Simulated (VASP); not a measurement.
AlN, 2 atoms in the cell. The cell holds a slab with vacuum, 2 atoms: a = 3.104 Å, b = 3.104 Å, c = 24.600 Å, α = 90.00°, β = 90.00°, γ = 120.00°. 

- Program: VASP 6.6.1
- Task: single point
- Functional: LDA
- Potentials or basis: VASP PAW LDA potentials, release 64 (Al, N)
- Cutoff: 520 eV
- k mesh: 6 × 6 × 1
- Occupations: gaussian, width 0.01 eV
- Spin: no spin polarisation
- Dipole correction: yes
- Further INCAR settings: ALGO = Normal; EDIFF = 1e-06; NBANDS = 11; NELMDL = -8

Potentials or basis: VASP PAW LDA potentials, release 64 (Al, N).

The run is started by

```sh
$ cat potpaw_LDA.64/Al/POTCAR potpaw_LDA.64/N/POTCAR > POTCAR
$ mpirun -np 1 vasp_std > vasp.out
```

Hardware: 1 thread of Intel Xeon 8481C, with other jobs on the host.

Task: How long does it take, and how much memory?

Result: Run time: 26 s on 1 thread of Intel Xeon 8481C (shared host), peak memory 0.24 GiB. Counts: scf iterations 24, k points 7.
